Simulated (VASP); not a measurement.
**AlN: single point with PBE**

The system is AlN, a slab with vacuum.

```xyz
2
Lattice="3.1320 0.0000 0.0000 -1.5660 2.7124 0.0000 0.0000 0.0000 28.0000" Properties=species:S:1:pos:R:3 pbc="T T T"
Al    0.0000    1.8083   14.2855
N     1.5660    0.9041   13.7145
```

| Property | Result |
| --- | --- |
| Program | VASP 6.6.1 |
| Task | single point |
| Functional | PBE |
| Potentials or basis | VASP PAW PBE potentials, release 64 (Al, N) |
| Cutoff | 520 eV |
| k mesh | 9 × 9 × 1 |
| Occupations | gaussian, width 0.02 eV |
| Spin | no spin polarisation |

| Item | Value |
| --- | --- |
| Largest force | 3.424 eV/Å |
| Band gap on the k mesh | 1.60 eV |

Forces in eV/Å, atoms in the order of the input:
```
Al   0.000  0.000 -3.424
N    0.000  0.000  3.424
```

Levels at points of the mesh, in eV from the valence-band top:
| k point | band 2 | band 3 | band 4 | band 5 | band 6 | band 7 |
| --- | --- | --- | --- | --- | --- | --- |
| (0.00, 0.00, 0.00) | -2.84 | 0.00 | 0.00 | 1.60 | 4.00 | 4.52 |

Run time: 74 s on 1 thread of Intel(R) Xeon(R) Platinum 8375C CPU @ 2.90GHz (Ice Lake), on a shared host, peak memory 0.35 GiB.
